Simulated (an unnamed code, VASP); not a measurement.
AlNi3 in VASP and in the unnamed code

```
Al Ni
1.0
     0.00000    2.80189    2.80189
     2.80189    0.00000    2.80189
     2.80189    2.80189    0.00000
Al Ni
1 3
Cartesian
  2.8769 2.8019 2.8019
  1.4009 1.4009 1.4009
  0.0000 0.0000 0.0000
  4.2028 4.2028 4.2028
```

Change from the starting cell: all Al atoms moved +0.075 Å, as atom 1 along Cartesian [1 0 0].

Alike in both runs: task single point; functional r2SCAN; k mesh 14 × 14 × 14; occupations gaussian, width 0.15 eV; no spin polarisation.

|  | VASP | unnamed code |
| --- | --- | --- |
| version | VASP 6.6.1 | unnamed code |
| potentials or method | VASP PAW PBE potentials, release 64 (Al, Ni) | scalar-relativistic, plane waves, PAW |
| plane-wave cutoff (eV) | 520 | 500 |
| valence electrons in the cell | 33 | 57 |

```tsv
	VASP	unnamed code	unnamed code less VASP
gap on the k mesh at the Fermi level (eV)	none	none	-
pressure (GPa)	0.4	0.3	-0.12
traceless stress, the component that is largest in VASP (GPa)	-0.13	-0.13	+0.001
rms of the force components (eV/Å)	0.239	0.238	-0.0007
```

VASP's potentials were made for PBE, not for r2SCAN. Atom by atom the forces differ by 0.001 eV/Å (rms over components). A gap of «none» marks a metal or a gap that the smearing closes. VASP's potentials hold 33 valence electrons a cell and the unnamed code's 57, so a difference there can come from the potentials and not from the codes.

How long it took:

|  | VASP | unnamed code |
| --- | --- | --- |
| wall time | not given | 90 s |
| run on | 1 core | 1 thread |
| processor | AMD EPYC 9R45 (Zen 5) | Arm Neoverse V2 |
| launch command | `mpirun -np 1 vasp_std > vasp.out` | `dft run input.yaml --threads 1 --pin off --max-ram 2560MiB --backend cpu --events-out ev --progress --plain --runs-dir out` |

Each run was timed once on a host shared with other jobs, which can slow it. A time includes anything else that the run computed. The unnamed code was a development build.
